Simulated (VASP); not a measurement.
KCaCl3: single point with LDA

The system is KCaCl3.

```
CELL_PARAMETERS angstrom
4.96204 0.00000 0.00000
0.00000 4.96204 0.00000
0.00000 0.00000 5.39352
ATOMIC_POSITIONS crystal
K 0.00000 0.00000 0.00000
Ca 0.50000 0.50000 0.50000
Cl 0.00000 0.50000 0.50000
Cl 0.50000 0.00000 0.50000
Cl 0.50000 0.50000 0.00000
```

This cell differs from its parent crystal: strain -0.080 along x and y, +0.000 along z.

```
Program                : VASP 6.6.1
Task                   : single point
Functional             : LDA
Potentials or basis    : VASP PAW LDA potentials, release 64 (K_sv, Ca_sv, Cl)
Cutoff                 : 520 eV
k mesh                 : 4 × 4 × 4
Occupations            : gaussian, width 0.05 eV
Spin                   : no spin polarisation
Dipole correction      : no
Further INCAR settings : ALGO = Normal; EDIFF = 1e-06; NBANDS = 28
```

```json
{
 "Pressure": "2.8 GPa",
 "Band gap on the k mesh": "4.54 eV (least direct gap 4.88 eV)"
}
```

Stress tensor (GPa, compression positive):
```
 4.95  0.00  0.00
 0.00  4.95  0.00
 0.00  0.00 -1.42
```

Levels at points of the mesh, in eV from the valence-band top:
```csv
k point,band 17,band 18,band 19,band 20,band 21,band 22,band 23,band 24
"(0.00, 0.00, 0.00)",-0.79,-0.43,-0.34,-0.34,4.54,5.22,5.22,5.22
"(0.50, 0.00, 0.00)",-1.36,-1.07,-0.57,-0.56,5.51,6.51,6.74,6.95
"(0.50, 0.50, 0.00)",-1.30,-1.15,-1.15,-0.01,7.11,7.14,7.14,7.52
"(0.00, 0.00, 0.50)",-1.10,-1.03,-0.44,-0.44,5.36,6.36,6.43,6.43
"(0.50, 0.00, 0.50)",-1.28,-1.21,-1.16,-0.24,6.55,7.00,7.37,7.79
"(0.50, 0.50, 0.50)",-1.66,-0.21,-0.21,0.00,5.99,7.11,7.11,7.29
```

It took 29 s on 1 thread of Intel Xeon 8481C, with other jobs on the host, peak memory 0.24 GiB.

Caveat: the cell differs from its parent crystal (strain -0.080 along x and y, +0.000 along z); the stress differs along the axes, from -1 to 5 GPa. A k mesh can miss the band edges.
